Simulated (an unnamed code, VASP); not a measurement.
**BaTiO3: VASP beside the unnamed code**

```
Ba Ti O
1.0
     4.03980    0.00000    0.00000
     0.00000    4.03980    0.00000
     0.00000    0.00000    4.01800
Ba Ti O
1 1 3
Direct
  0.00000 0.00000 0.00000
  0.50000 0.50000 0.48200
  0.50000 0.50000 0.01600
  0.50000 0.00000 0.51500
  0.00000 0.50000 0.51500
```

Change from the starting cell: equal xx and yy strain of +1 %, PAW files.

Alike in both runs: task electric field gradients; functional PBEsol; k mesh 7 × 7 × 7; occupations fermi-dirac, width 0.08 eV; no spin polarisation.

```csv
,VASP,unnamed code
version,VASP 6.6.1,unnamed code
potentials or method,"VASP PAW PBE potentials, release 64 (Ba_sv, Ti_sv, O_h)","PAW with the unnamed code's default frozen-core files, scalar-relativistic"
plane-wave cutoff (eV),1000,420
valence electrons in the cell,40,40
```

VASP gave:

| Item | Value |
| --- | --- |
| rms of the force components (eV/Å) | 0.129 |
| size of Vzz on the site where it differs most (V/Å²) | 13.2 |

Which values does the unnamed code return?

rms of the force components (eV/Å): 0.134; size of Vzz on the site where it differs most (V/Å²): 14.3.

VASP's potentials were made for PBE, not for PBEsol. Atom by atom the forces differ by 0.011 eV/Å (rms over components). The functional is the same, so the differences come from potentials, cutoffs and numerics.

Spin-orbit coupling is off throughout.

Run times:

- unnamed code: 3.2 s of wall time on 2 threads of an Intel Xeon 6975P-C (Granite Rapids), started by `dft run input.yaml --threads 2 --pin off --max-ram 8192MiB --backend cpu --events-out ev --progress --plain --runs-dir out`.

Each time is that of a single run on a host shared with other jobs, which can slow it. A time includes anything else that the run computed. The unnamed code was a development build.
